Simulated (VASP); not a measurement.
# Sn8HO16 (a cell with a defect) in VASP: notebook

Runs on Sn8HO16 (a cell with a defect). Level: PBE. Tasks: single point.

Program: VASP 6.6.1. These are calculated values, not measurements. Logs are shortened: lines on timing, memory, paths and dates and some standing lists are left out, and cuts for length are marked.

## 1. The cell of the first run

The cell holds a defect, 25 atoms: a = 6.827 Å, b = 6.827 Å, c = 6.476 Å, α = 90.00°, β = 90.00°, γ = 90.00°.

## 2. Single point, PBE

INCAR

```
PREC = Accurate
ENCUT = 520
EDIFF = 1E-6
ISMEAR = -1
SIGMA = 0.01
LREAL = F
LASPH = T
NELM = 120
ALGO = Normal
ISIF = 2
LWAVE = F
LCHARG = F
GGA = PE
NBANDS = 122
NELECT = 208.0
GGA_COMPAT = F
```

KPOINTS

```
regular mesh
0
Gamma
  1 1 1
```

POSCAR

```
Sn8HO16
1.0
    4.8274600300      4.8274600300      0.0000000000
   -4.8274600300      4.8274600300      0.0000000000
    0.0000000000      0.0000000000      6.4759066800
Sn O H
8 16 1
Direct
    0.0033475161      0.4946068916      0.2490253612
    0.4969371026      0.0113550396      0.2451914579
   -0.0220663660     -0.0151221345      0.0104173830
    0.5037043259      0.5061289964     -0.0052542450
    0.0031173743      0.5068176608      0.7482703565
    0.5088945294      0.0032965576      0.7346850773
    0.0040094584     -0.0000017608      0.5000254266
    0.5026914744      0.5074210837      0.4951473451
   -0.0182797992      0.8008826538      0.2554073247
    0.4773788878      0.3147563088      0.2454031657
    0.0169080633      0.1867882892      0.2486325204
    0.5211529426      0.7045904013      0.2422911690
    0.2925657574      0.0306019105     -0.0278066082
    0.8103514013      0.4774976873     -0.0030001976
    0.1958312434      0.5344001781     -0.0017961964
    0.6816960637      0.0168454010     -0.0044509598
   -0.0288863086      0.8124393523      0.7494224731
    0.4839863998      0.3119804184      0.7438325223
    0.0524005374      0.1939884523      0.7640914616
    0.5216533093      0.7002708420      0.7455454871
    0.3097015803     -0.0194719375      0.4914252409
    0.8100672974      0.4762486868      0.4996921914
    0.1950993885      0.5224162363      0.4983841120
    0.6996745657      0.0311039344      0.4924388441
    0.2087967572      0.1518079892     -0.1344889670
```

Potentials or basis: VASP PAW PBE potentials, release 64 (Sn_d, O, H).

Launch:

```console
$ cat potpaw_PBE.64/Sn_d/POTCAR potpaw_PBE.64/O/POTCAR potpaw_PBE.64/H/POTCAR > POTCAR
$ mpirun -np 1 vasp_gam > vasp.out
```

OUTCAR:

```text
PREC = Accurate
   ENCUT = 520
   EDIFF = 1E-6
   ISMEAR = -1
   LREAL = F
   LASPH = T
   NELM = 120
   ISIF = 2
   GGA = PE
   NELECT = 208.0

 ion  position               nearest neighbor table
   1  0.003  0.495  0.249-  23 2.09  22 2.10   9 2.10  14 2.10  11 2.10  15 2.11   5 3.23   5 3.24
                             3 3.69   7 3.75
   2  0.497  0.011  0.245-  16 2.05  21 2.05  10 2.08  12 2.10  24 2.12  13 2.26   6 3.17   6 3.31
                             3 3.62   4 3.75   7 3.75   8 3.75
   3  0.978  0.985  0.010-   9 2.02  16 2.04  17 2.06  11 2.09  25 2.16  13 2.18  19 2.20   7 3.18
                             7 3.31   2 3.62   6 3.67   5 3.68   1 3.69
   4  0.504  0.506  0.995-  10 2.09  20 2.09  18 2.10  12 2.10  14 2.10  15 2.11   8 3.24   8 3.24
                             2 3.75
   5  0.003  0.507  0.748-  23 2.09  14 2.09  22 2.09  15 2.09  17 2.10  19 2.16   1 3.23   1 3.24
                             3 3.68   7 3.73
   6  0.509  0.003  0.735-  24 2.05  16 2.06  20 2.07  21 2.09  18 2.12  13 2.14   2 3.17   2 3.31
                             3 3.67   7 3.71   8 3.72
   7  0.004  1.000  0.500-  11 2.07  17 2.07  24 2.09  21 2.09   9 2.09  19 2.19   3 3.18   3 3.31
                             6 3.71   5 3.73   1 3.75   2 3.75
   8  0.503  0.507  0.495-  10 2.09  20 2.09  18 2.10  23 2.10  22 2.11  12 2.12   4 3.24   4 3.24
                             6 3.72   2 3.75
   9  0.982  0.801  0.255-   3 2.02   7 2.09   1 2.10
  10  0.477  0.315  0.245-   2 2.08   4 2.09   8 2.09
  11  0.017  0.187  0.249-   7 2.07   3 2.09   1 2.10
  12  0.521  0.705  0.242-   2 2.10   4 2.10   8 2.12
  13  0.293  0.031  0.972-  25 1.22   6 2.14   3 2.18   2 2.26
  14  0.810  0.477  0.997-   5 2.09   1 2.10   4 2.10
  15  0.196  0.534  0.998-   5 2.09   1 2.11   4 2.11
  16  0.682  0.017  0.996-   3 2.04   2 2.05   6 2.06
  17  0.971  0.812  0.749-   3 2.06   7 2.07   5 2.10
  18  0.484  0.312  0.744-   8 2.10   4 2.10   6 2.12
  19  0.052  0.194  0.764-  25 1.29   5 2.16   7 2.19   3 2.20
  20  0.522  0.700  0.746-   6 2.07   4 2.09   8 2.09
  21  0.310  0.981  0.491-   2 2.05   6 2.09   7 2.09
  22  0.810  0.476  0.500-   5 2.09   1 2.10   8 2.11
  23  0.195  0.522  0.498-   5 2.09   1 2.09   8 2.10
  24  0.700  0.031  0.492-   6 2.05   7 2.09   2 2.12
  25  0.209  0.152  0.866-  13 1.22  19 1.29   3 2.16

  LATTYP: Found a simple tetragonal cell.
 ALAT       =     6.8270594462
 C/A-ratio  =     0.9485645659

  Lattice vectors:

 A1 = (   4.8274600300,   4.8274600300,   0.0000000000)
 A2 = (  -4.8274600300,   4.8274600300,   0.0000000000)
 A3 = (   0.0000000000,   0.0000000000,   6.4759066800)

Analysis of symmetry for initial positions (statically):
=====================================================================
 Subroutine PRICEL returns:
 Original cell was already a primitive cell.

 Routine SETGRP: Setting up the symmetry group for a
 simple tetragonal supercell.

 Subroutine GETGRP returns: Found  1 space group operations
 (whereof  1 operations were pure point group operations)
 out of a pool of 16 trial point group operations.

The static configuration has the point symmetry C_1 .

Analysis of symmetry for dynamics (positions and initial velocities):
=====================================================================
 Subroutine PRICEL returns:
 Original cell was already a primitive cell.

 Routine SETGRP: Setting up the symmetry group for a
 simple tetragonal supercell.

 Subroutine GETGRP returns: Found  1 space group operations
 (whereof  1 operations were pure point group operations)
 out of a pool of 16 trial point group operations.

The dynamic configuration has the point symmetry C_1 .

 Subroutine INISYM returns: Found  1 space group operations
 (whereof  1 operations are pure point group operations),
 and found     1 'primitive' translations

----------------------------------------------------------------------------------------

                                     Primitive cell

  volume of cell :     301.8339

  direct lattice vectors                    reciprocal lattice vectors
     4.827460030  4.827460030  0.000000000     0.103574136  0.103574136  0.000000000
    -4.827460030  4.827460030  0.000000000    -0.103574136  0.103574136  0.000000000
     0.000000000  0.000000000  6.475906680     0.000000000  0.000000000  0.154418532

  length of vectors
     6.827059446  6.827059446  6.475906680     0.146475947  0.146475947  0.154418532

  position of ions in fractional coordinates (direct lattice)
     0.003347516  0.494606892  0.249025361
     0.496937103  0.011355040  0.245191458
     0.977933634  0.984877866  0.010417383
     0.503704326  0.506128996  0.994745755
     0.003117374  0.506817661  0.748270357
     0.508894529  0.003296558  0.734685077
[... 17 lines left out ...]
     0.699674566  0.031103934  0.492438844
     0.208796757  0.151807989  0.865511033

  ion indices of the primitive-cell ions
   primitive index   ion index
                 1           1
                 2           2
                 3           3
                 4           4
                 5           5
                 6           6
[... 17 lines left out ...]
                24          24
                25          25

----------------------------------------------------------------------------------------

 KPOINTS: regular mesh

Automatic generation of k-mesh.
 Grid dimensions read from file:
 generate k-points for:    1    1    1

 Generating k-lattice:

  Cartesian coordinates                     Fractional coordinates (reciprocal lattice)
     0.103574136  0.103574136  0.000000000     1.000000000  0.000000000  0.000000000
    -0.103574136  0.103574136  0.000000000     0.000000000  1.000000000  0.000000000
     0.000000000  0.000000000  0.154418532     0.000000000  0.000000000  1.000000000

  Length of vectors
     0.146475947  0.146475947  0.154418532

  Shift w.r.t. Gamma in fractional coordinates (k-lattice)
     0.000000000  0.000000000  0.000000000

 Subroutine IBZKPT returns following result:
 ===========================================

 Found      1 irreducible k-points:

 Following reciprocal coordinates:
            Coordinates               Weight
  0.000000  0.000000  0.000000      1.000000
   k-points           NKPTS =      1   k-points in BZ     NKDIM =      1   number of bands    NBANDS=    122
   number of dos      NEDOS =    301   number of ions     NIONS =     25
   total plane-waves  NPLWV = 139968
   dimension x,y,z NGX =    54 NGY =   54 NGZ =   48
   dimension x,y,z NGXF=   108 NGYF=  108 NGZF=   96
   ions per type =               8  16   1
   NGX,Y,Z   is equivalent  to a cutoff of  13.15, 13.15, 12.32 a.u.
   NGXF,Y,Z  is equivalent  to a cutoff of  26.30, 26.30, 24.64 a.u.
 SYSTEM =  unknown system
   PREC   = accura    normal or accurate (medium, high low for compatibility)
   ISTART =      0    job   : 0-new  1-cont  2-samecut
   ICHARG =      2    charge: 1-file 2-atom 10-const
   ISPIN  =      1    spin polarized calculation?
   LNONCOLLINEAR =      F non collinear calculations
   LSORBIT =      F    spin-orbit coupling
   LASPH  =      T    aspherical Exc in radial PAW
   ENCUT  =  520.0 eV  38.22 Ry    6.18 a.u.  12.69 12.69 12.04*2*pi/ulx,y,z
   NELM   =    120;   NELMIN=  2; NELMDL= -5     # of ELM steps
   EDIFF  = 0.1E-05   stopping-criterion for ELM
   LREAL  =      F    real-space projection
   EDIFFG = 0.1E-04   stopping-criterion for IOM
   NSW    =      0    number of steps for IOM
   IBRION =     -1    ionic relax: 0-MD 1-quasi-New 2-CG
   NFREE  =      0    steps in history (QN), initial steepest desc. (CG)
   ISIF   =      2    stress and relaxation
   ISYM   =      2    0-nonsym 1-usesym 2-fastsym
   POTIM  = 0.5000    time-step for ionic-motion
   TEBEG  =    0.0;   TEEND  =   0.0 temperature during run
   PSTRESS=    0.0 pullay stress
   NELECT =     208.0000    total number of electrons
   NUPDOWN=      -1.0000    fix difference up-down
   EMIN   =  10.00;   EMAX   =-10.00  energy-range for DOS
   EFERMI =   0.00;   METHOD = LEGACY
   ISMEAR =    -1;   SIGMA  =   0.01  broadening in eV -4-tet -1-fermi 0-gaus
   EFERMI_NEDOS =   21; number of points for ismear=-14 and -15
   IALGO  =     38    algorithm
   IMIX   =      4    mixing-type and parameters
     AMIX     =   0.40;   BMIX     =  1.00
     AMIX_MAG =   1.60;   BMIX_MAG =  1.00
  volume/ion in A,a.u.               =      12.07        81.48
  Fermi-wavevector in a.u.,A,eV,Ry     =   1.446017  2.732575 28.449294  2.090964
  Thomas-Fermi vector in A             =   2.564133
   LORBIT       =      0    0 simple, 1 ext, 2 COOP (PROOUT), +10 PAW based schemes
   GGA     = PE    functional components
   LHFCALC =     F    Hartree Fock is set to
   AEXX    =    0.0000 exact exchange contribution
   IVDW    =     0    specifies the selected vdW correction
   LEPSILON=     F    determine dielectric tensor
   LRPA    =     F    only Hartree local field effects (RPA)
 non-spin polarized calculation
  energy-cutoff  :      520.00
  volume of cell :      301.83
 maximum number of plane-waves:      4061
 NGX is ok and might be reduce to    50

 number of electron     207.9999983 magnetization

 Free energy of the ion-electron system (eV)
  ---------------------------------------------------
  ext. energy  EPLUGINS =         0.00000000
  ---------------------------------------------------
  free energy    TOTEN  =      -156.35042502 eV

  energy without entropy =     -156.35042502  energy(sigma->0) =     -156.35042502

 E-fermi :   5.7795     XC(G=0): -10.9552

 val. band max:        5.4937494309   @ k =   0.0000   0.0000   0.0000
 cond. band min:       6.2932303828   @ k =   0.0000   0.0000   0.0000
 fundamental gap:      0.7994809519
 Fermi energy:         5.7794593218

 k-point     1 :       0.0000    0.0000    0.0000
  band No.  band energies     occupation
      1     -15.5401      2.00000
      2     -15.4144      2.00000
      3     -15.3139      2.00000
      4     -15.1981      2.00000
      5     -15.0893      2.00000
      6     -15.0391      2.00000
[... 108 lines left out ...]
    115      12.6597      0.00000
    116      12.7125      0.00000
 [bands above 116 left out]

------------------------ aborting loop because EDIFF is reached ----------------------------------------

  FORCE on cell =-STRESS in cart. coord.  units (eV):
  Direction    XX          YY          ZZ          XY          YZ          ZX
  --------------------------------------------------------------------------------------
  -------------------------------------------------------------------------------------
  Total       -8.6840009     -9.3385089    -10.7149069      1.0676549     -1.6874090     -2.3339363
  in kB      -46.0959206    -49.5701425    -56.8762605      5.6672652     -8.9570085    -12.3888682
  external PRESSURE =     -50.8474412 kB  Pullay stress =       0.0000000 kB

 VOLUME and BASIS-vectors are now :
 -----------------------------------------------------------------------------
  energy-cutoff  :      520.00
  volume of cell :      301.83
      direct lattice vectors                 reciprocal lattice vectors
     4.827460030  4.827460030  0.000000000     0.103574136  0.103574136  0.000000000
    -4.827460030  4.827460030  0.000000000    -0.103574136  0.103574136  0.000000000
     0.000000000  0.000000000  6.475906680     0.000000000  0.000000000  0.154418532

 POSITION                                       TOTAL-FORCE (eV/Angst)
 -----------------------------------------------------------------------------------
     -2.37153      2.40385      1.61267        -0.000598      0.001665      0.001195
      2.34413      2.45376      1.58784         0.005519     -0.001803     -0.012798
     -0.03352      9.47539      0.06746         0.006819     -0.014439      0.002614
     -0.01170      4.87493      6.44188         0.009675     -0.000648     -0.004101
     -2.43159      2.46169      4.84573         0.008203     -0.012005     -0.008610
      2.44075      2.47258      4.75775         0.014644      0.005257      0.004361
[... 17 lines left out ...]
      3.22750      3.52780      3.18899         0.010242      0.024075     -0.007365
      0.27511      1.74080      5.60497        -0.024507      0.006600     -0.008844
 -----------------------------------------------------------------------------------
    total drift:                               -0.000932     -0.000268      0.001209

  FREE ENERGIE OF THE ION-ELECTRON SYSTEM (eV)
  ---------------------------------------------------
  free  energy   TOTEN  =      -156.3504250167 eV

  energy  without entropy=     -156.3504250167  energy(sigma->0) =     -156.35042502
```

Wall time 2.1 min (1 thread of Intel Xeon 8481C, shared host); peak memory 0.33 GiB.

Results:

```yaml
Free_energy: -156.3504 eV
Largest_force: 0.038 eV/Å
```

Forces in eV/Å, atoms in the order of the input:
```
Sn  -0.001  0.002  0.001
Sn   0.006 -0.002 -0.013
Sn   0.007 -0.014  0.003
Sn   0.010 -0.001 -0.004
Sn   0.008 -0.012 -0.009
Sn   0.015  0.005  0.004
Sn   0.004 -0.007  0.003
Sn   0.003  0.005 -0.006
O    0.023 -0.027  0.008
O   -0.001 -0.011 -0.004
O   -0.016  0.031 -0.005
O   -0.010  0.012  0.002
O    0.020  0.003  0.029
O   -0.010 -0.020  0.000
O    0.007  0.018  0.001
O   -0.010 -0.002 -0.010
O    0.001 -0.003 -0.002
O    0.005 -0.019  0.008
O   -0.012  0.030 -0.009
O   -0.012  0.016  0.004
O   -0.021 -0.030  0.009
O   -0.012 -0.021  0.002
O    0.011  0.016  0.002
O    0.010  0.024 -0.007
H   -0.025  0.007 -0.009
```

Caveat: the k points lie up to 0.97 Å⁻¹ apart, too coarse for converged energies, forces and pressures; the cell carries a net charge on a neutralising background, which shifts energy and pressure; the cell is charged against a uniform background, so pressure and absolute levels hang on convention; spin-orbit coupling is left out, which moves the levels of the heavy elements.

## 3. Single point, PBE

INCAR

```
SYSTEM = Sn8HO16
  ALGO = Normal
  EDIFF = 1E-6
  ENCUT = 520
  GGA = PE
  GGA_COMPAT = .FALSE.
  ISIF = 2
  ISMEAR = -1
  LASPH = .TRUE.
  LCHARG = .FALSE.
  LREAL = .FALSE.
  LWAVE = .FALSE.
  NBANDS = 122
  NELECT = 208.0
  NELM = 120
  PREC = Accurate
  SIGMA = 0.01
```

KPOINTS

```
k-points
0
G
  1 1 1
  0 0 0
```

POSCAR

```
Sn8HO16
1.0
    4.8274600300      4.8274600300      0.0000000000
   -4.8274600300      4.8274600300      0.0000000000
    0.0000000000      0.0000000000      6.4759066800
Sn O H
8 16 1
Direct
   -0.0014698206      0.5209751058      0.2458764585
    0.5029445060     -0.0001935801      0.2451911490
   -0.0051679351     -0.0162151524     -0.0208204050
    0.5025100125      0.5050941872     -0.0058069089
    0.0022890920      0.4929222583      0.7442417314
    0.4999723426      0.0050309065      0.7442662840
    0.0038906588     -0.0037819060      0.4979430927
    0.5005969982      0.5024567754      0.4952542028
    0.0197114009      0.8196705877      0.2427181363
    0.5341164886      0.3082341419      0.2437196949
    0.0222945398      0.2003016066      0.2295315658
    0.4701925000      0.6956085559      0.2455250019
    0.3032699372      0.0332345579     -0.0037398624
    0.8101322384      0.5331362630     -0.0056427620
    0.1940314356      0.4755484221     -0.0019587991
    0.6931160443     -0.0250027963     -0.0054145314
    0.0322405569      0.7980090930      0.7377488954
    0.5291490730      0.3108524961      0.7455352955
   -0.0277088778      0.1869470683      0.7419047614
    0.4745134058      0.6984272224      0.7438933632
    0.3082388028      0.0303054814      0.4936346612
    0.8085603973      0.5242195656      0.4940355317
    0.1927861638      0.4736781839      0.4917411812
    0.6990633747     -0.0192288490      0.4918440239
    0.1614369658      0.2114732165      0.1836663279
```

Potentials or basis: VASP PAW PBE potentials, release 64 (Sn_d, O, H).

Launch:

```console
$ cat potpaw_PBE.64/Sn_d/POTCAR potpaw_PBE.64/O/POTCAR potpaw_PBE.64/H/POTCAR > POTCAR
$ mpirun -np 1 vasp_gam > vasp.out
```

Wall time 53 s (1 thread of Intel Xeon 8481C, shared host); peak memory 0.33 GiB.

It converged, with:

```yaml
Free_energy: -156.7279 eV
Largest_force: 0.305 eV/Å
```

Forces on the atoms (eV/Å):
```
Sn  -0.056  0.035 -0.041
Sn   0.028 -0.001 -0.006
Sn  -0.009  0.004 -0.033
Sn  -0.012 -0.040 -0.020
Sn   0.002 -0.001  0.009
Sn   0.021  0.017 -0.035
Sn   0.012 -0.019 -0.014
Sn   0.010 -0.014 -0.011
O   -0.046 -0.033  0.002
O   -0.038 -0.076 -0.022
O    0.000  0.046  0.017
O    0.046  0.043 -0.012
O    0.056 -0.068  0.029
O    0.027 -0.059 -0.001
O   -0.058  0.055 -0.010
O    0.000  0.074 -0.026
O    0.014 -0.066 -0.047
O   -0.013 -0.057 -0.012
O    0.005  0.082  0.010
O    0.028  0.046 -0.006
O    0.030 -0.048 -0.003
O    0.020 -0.055 -0.021
O   -0.029  0.046 -0.018
O   -0.027  0.039 -0.027
H   -0.014  0.050  0.300
```

Levels at points of the mesh, in eV from the Fermi level:
```csv
k point,band 100,band 101,band 102,band 103,band 104,band 105,band 106,band 107,band 108,band 109
"(0.00, 0.00, 0.00)",-0.81,-0.76,-0.72,-0.68,-0.31,0.59,3.98,4.11,4.13,4.21
```

Caveat: the k points lie up to 0.97 Å⁻¹ apart, too coarse for converged energies, forces and pressures; the cell carries a net charge on a neutralising background, which shifts energy and pressure; the cell is charged against a uniform background, so pressure and absolute levels hang on convention; spin-orbit coupling is left out, which moves the levels of the heavy elements.
